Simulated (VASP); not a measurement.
Crystal: MgCr2Ag2O8.

```
Mg Cr Ag O
1.0
     6.52017    0.00000    0.00000
     0.00000    3.18428    4.55297
     0.00000   -3.18428    4.55297
Mg Cr Ag O
1 2 2 8
Direct
  0.00000 0.65842 0.65842
  0.00000 0.36020 0.36020
  0.50000 0.64169 0.64169
  0.73816 0.00359 0.00359
  0.26184 0.00359 0.00359
  0.00000 0.27331 0.68922
  0.50000 0.32640 0.74517
  0.27804 0.74460 0.74460
  0.79693 0.25461 0.25461
  0.72196 0.74460 0.74460
  0.20307 0.25461 0.25461
  0.50000 0.74517 0.32640
  0.00000 0.68922 0.27331
```

Base run:

* Program: VASP 6.6.1
* Functional: PBE
* Potentials or basis: VASP PAW PBE potentials, release 64 (Mg, Cr_pv, Ag, O)
* Cutoff: 520 eV
* k mesh: 4 × 5 × 5
* Occupations: fermi-dirac, width 0.02 eV
* Spin: no spin polarisation

Its results: band gap on the k mesh 1.23 eV (least direct gap 1.26 eV); pressure -1.7 GPa; largest force 0.347 eV/Å.

Task: The run is repeated on the same cell with these changes: functional from PBE to r2SCAN. What comes out?

Result: Band gap on the k mesh 1.36 eV (least direct gap 1.41 eV); pressure -5.4 GPa; largest force 0.682 eV/Å.

Caveats: the run has no spin polarisation; the cell stands under tension (at least some runs); the PAW data sets were made with another functional, which shifts forces and pressure a little (at least some runs).

A k mesh can miss the band edges.

Time and hardware: of two timed runs behind this (inputs of 13 atoms), the shorter took 4.2 min of wall time and the longer 11 min, on one MPI rank of Intel Xeon 6975P-C (Granite Rapids). Launch command: `mpirun -np 1 vasp_std > vasp.out`. The hosts were shared, so the times are rough.
